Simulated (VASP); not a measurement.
# MoS2 in VASP: notebook, part 3 of 3

VASP 6.6.1. The steps go on from the part before.

**5. Single point, PBE+D3(BJ)**

Contents of INCAR:

```
SYSTEM = MoS2
PREC = Accurate
ENCUT = 400
EDIFF = 1E-6
ISMEAR = -4
SIGMA = 0.05
LREAL = .FALSE.
LASPH = .TRUE.
NELM = 120
ALGO = Normal
ISIF = 2
LWAVE = .FALSE.
LCHARG = .FALSE.
LDIPOL = .TRUE.
IDIPOL = 3
DIPOL = 0.5 0.5 0.389
GGA = PE
IVDW = 12
NBANDS = 35
GGA_COMPAT = .FALSE.
NELMDL = -8
```

Contents of KPOINTS:

```
regular mesh
0
G
  9 9 1
  0 0 0
```

Contents of POSCAR:

```
MoS2
1.0
    3.1540344390      0.0000000000      0.0000000000
   -1.5770172195      2.7314739486      0.0000000000
    0.0000000000      0.0000000000     23.7698274688
Mo S
2 4
Direct
    0.0000000000      0.0000000000      0.2552587677
    0.6666666667      1.3333333333      0.5234522892
    0.3333333333      0.6666666667      0.3212018995
    0.3333333333      0.6666666667      0.1893156358
    0.3333333333      0.6666666667      0.5893954210
    0.3333333333      0.6666666667      0.4575091573
```

Potentials or basis: VASP PAW PBE potentials, release 64 (Mo_sv, S).

The run is started by

```
$ cat potpaw_PBE.64/Mo_sv/POTCAR potpaw_PBE.64/S/POTCAR > POTCAR
$ mpirun -np 1 vasp_std > vasp.out
```

OUTCAR:

```text
SYSTEM = MoS2
   PREC = Accurate
   ENCUT = 400
   EDIFF = 1E-6
   ISMEAR = -4
   LREAL = .FALSE.
   LASPH = .TRUE.
   NELM = 120
   ISIF = 2
   GGA = PE
   IVDW = 12
   NELMDL = -8
 IVDW          = 12

 ion  position               nearest neighbor table
   1  0.000  0.000  0.255-   3 2.40   3 2.40   3 2.40   4 2.40   4 2.40   4 2.40
   2  0.667  0.333  0.523-   5 2.40   5 2.40   5 2.40   6 2.40   6 2.40   6 2.40
   3  0.333  0.667  0.321-   1 2.40   1 2.40   1 2.40
   4  0.333  0.667  0.189-   1 2.40   1 2.40   1 2.40
   5  0.333  0.667  0.589-   2 2.40   2 2.40   2 2.40
   6  0.333  0.667  0.458-   2 2.40   2 2.40   2 2.40

  LATTYP: Found a hexagonal cell.
 ALAT       =     3.1540344390
 C/A-ratio  =     7.5363246434

  Lattice vectors:

 A1 = (   3.1540344390,   0.0000000000,   0.0000000000)
 A2 = (  -1.5770172195,   2.7314739486,   0.0000000000)
 A3 = (   0.0000000000,   0.0000000000,  23.7698274688)

Analysis of symmetry for initial positions (statically):
=====================================================================
 Subroutine PRICEL returns:
 Original cell was already a primitive cell.

 Routine SETGRP: Setting up the symmetry group for a
 hexagonal supercell.

 Subroutine GETGRP returns: Found 12 space group operations
 (whereof  6 operations were pure point group operations)
 out of a pool of 24 trial point group operations.

The static configuration has the point symmetry C_3v.
 The point group associated with its full space group is D_3d.

Analysis of symmetry for dynamics (positions and initial velocities):
=====================================================================
 Subroutine PRICEL returns:
 Original cell was already a primitive cell.

 Routine SETGRP: Setting up the symmetry group for a
 hexagonal supercell.

 Subroutine GETGRP returns: Found 12 space group operations
 (whereof  6 operations were pure point group operations)
 out of a pool of 24 trial point group operations.

The dynamic configuration has the point symmetry C_3v.
 The point group associated with its full space group is D_3d.

 Subroutine INISYM returns: Found 12 space group operations
[... 125 lines left out ...]
 non-spin polarized calculation
 Fermi weights with tetrahedron method witout Bloechl corrections
  energy-cutoff  :      400.00
  volume of cell :      204.78
 maximum number of plane-waves:      3743
 NGX is ok and might be reduce to    24
   NGX = 11   NGY = 11   NGZ = 77

 dipolmoment           0.000000      0.000000      0.000099 electrons x Angstroem

 number of electron      52.0000004 magnetization

 dipolmoment           0.000000      0.000000     -0.000002 electrons x Angstroem

 Free energy of the ion-electron system (eV)
  ---------------------------------------------------
  ext. energy  EPLUGINS =         0.00000000
  ---------------------------------------------------
  free energy    TOTEN  =       -43.57767139 eV

  energy without entropy =      -43.57767139  energy(sigma->0) =      -43.57767139

 E-fermi :   1.2914     XC(G=0):  -6.0861

 val. band max:        1.1508932258   @ k =   0.0000   0.0000   0.0000
 cond. band min:       2.5476407467   @ k =   0.3333   0.3333   0.0000
 fundamental gap:      1.3967475209
 Fermi energy:         1.2914371488

 k-point     1 :       0.0000    0.0000    0.0000
  band No.  band energies     occupation
      1     -60.0595      2.00000
      2     -60.0595      2.00000
      3     -34.2260      2.00000
      4     -34.2258      2.00000
      5     -33.9828      2.00000
      6     -33.9828      2.00000
[... 445 lines left out ...]
     34       5.9709      0.00000
     35       7.7513      0.00000

------------------------ aborting loop because EDIFF is reached ----------------------------------------

 vacuum level on the upper side and lower side of the slab       (xc-potential included)        -0.162        -0.163

 Edisp (eV)   -2.18728

 E8    (eV) :    -0.9126

  FORCE on cell =-STRESS in cart. coord.  units (eV):
  Direction    XX          YY          ZZ          XY          YZ          ZX
  --------------------------------------------------------------------------------------
  -------------------------------------------------------------------------------------
  Total      -0.43178    -0.43178     0.13598     0.00000     0.00000    -0.00000
  in kB      -3.37820    -3.37820     1.06389     0.00000     0.00000    -0.00000
  external pressure =       -1.90 kB  Pullay stress =        0.00 kB

 VOLUME and BASIS-vectors are now :
 -----------------------------------------------------------------------------
  energy-cutoff  :      400.00
  volume of cell :      204.78
      direct lattice vectors                 reciprocal lattice vectors
     3.154034439  0.000000000  0.000000000     0.317054243  0.183051352  0.000000000
    -1.577017220  2.731473949  0.000000000     0.000000000  0.366102705  0.000000000
     0.000000000  0.000000000 23.769827469     0.000000000  0.000000000  0.042070141

 POSITION                                       TOTAL-FORCE (eV/Angst)
 -----------------------------------------------------------------------------------
      0.00000      0.00000      6.06746         0.000000     -0.000000      0.009828
      1.57702      0.91049     12.44237         0.000000      0.000000     -0.009828
     -0.00000      1.82098      7.63491         0.000000     -0.000000     -0.191910
     -0.00000      1.82098      4.50000        -0.000000      0.000000      0.016268
     -0.00000      1.82098     14.00983         0.000000     -0.000000     -0.016268
     -0.00000      1.82098     10.87491        -0.000000      0.000000      0.191910
 -----------------------------------------------------------------------------------
    total drift:                                0.000000     -0.000000     -0.000010

  FREE ENERGIE OF THE ION-ELECTRON SYSTEM (eV)
  ---------------------------------------------------
  free  energy   TOTEN  =       -45.7649485757 eV

  energy  without entropy=      -45.7649485757  energy(sigma->0) =      -45.76494858

 vacuum level on the upper side and lower side of the slab         6.544         6.543
```

Run time: 3.8 min. Hardware: 1 thread of Intel Xeon 8259CL, shared host; peak memory 0.3 GiB.

Results:

```yaml
Free_energy: -45.7649 eV
Largest_force: 0.192 eV/Å
Band_gap_on_the_k_mesh: 1.40 eV (least direct gap 1.78 eV)
Dispersion_energy_per_atom: -0.365 eV
```

Forces on the atoms (eV/Å):
```
Mo   0.000  0.000  0.010
Mo   0.000  0.000 -0.010
S    0.000  0.000 -0.192
S    0.000  0.000  0.016
S    0.000  0.000 -0.016
S    0.000  0.000  0.192
```

**6. The runs side by side**

| cell | smearing | gap on the mesh (eV) | largest force (eV/Å) |
| --- | --- | --- | --- |
| as given, atomic positions A | gaussian 0.05 eV | 1.40 | 0.19 |
| as given, atomic positions B | gaussian 0.05 eV | 1.47 | 0.06 |
| as given, atomic positions C | gaussian 0.05 eV | 1.48 | 0.04 |
| as given, atomic positions A | tetrahedron | 1.40 | 0.19 |

Alike in all rows: task single point; level PBE+D3(BJ); potentials or basis VASP PAW PBE potentials, release 64 (Mo_sv, S); no spin polarisation; k mesh 9 × 9 × 1; cutoff (eV) 400.

Absolute energies hang on the potentials; compare differences alone.
